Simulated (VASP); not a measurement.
Crystal: LiTlSe2.

```xyz
4
Lattice="4.2639 0.0000 0.0000 0.0000 4.2639 0.0000 0.0000 0.0000 5.9802" Properties=species:S:1:pos:R:3 pbc="T T T"
Li    0.0000    0.0000    0.0000
Se    0.0000    2.1320    1.3708
Se    2.1320    0.0000    4.6095
Tl    2.1320    2.1320    2.9901
```

Base run:

- Program: VASP 6.6.1
- Functional: PBE
- Potentials or basis: VASP PAW PBE potentials, release 64 (Li_sv, Se, Tl_d)
- Cutoff: 750 eV
- k mesh: 6 × 6 × 4
- Occupations: gaussian, width 0.01 eV
- Spin: no spin polarisation

Its results: band gap on the k mesh 0.43 eV; pressure 1.3 GPa; largest force 0.206 eV/Å.

The run is repeated on the same cell with these changes: functional from PBE to r2SCAN; cutoff from 750 eV to 830 eV; k mesh from 6 × 6 × 4 to 4 × 4 × 2. What comes out?

Band gap on the k mesh 0.71 eV; pressure 0.0 GPa; largest force 0.018 eV/Å.

Several settings changed at once.

Caveats: some runs use coarse meshes; spin-orbit coupling is left out, which moves the levels of the heavy elements; the PAW data sets were made with another functional, which shifts forces and pressure a little (at least some runs).

A k mesh can miss the band edges.

Wall-clock times with 4 atoms in the input: PBE single point, 1.9 min; r2SCAN single point, 3.4 min. They ran on one MPI rank of Intel Xeon 8481C. Launch command: `mpirun -np 1 vasp_std > vasp.out`. Each time covers all that its run computed. The hosts were shared with other jobs, which can slow a run.
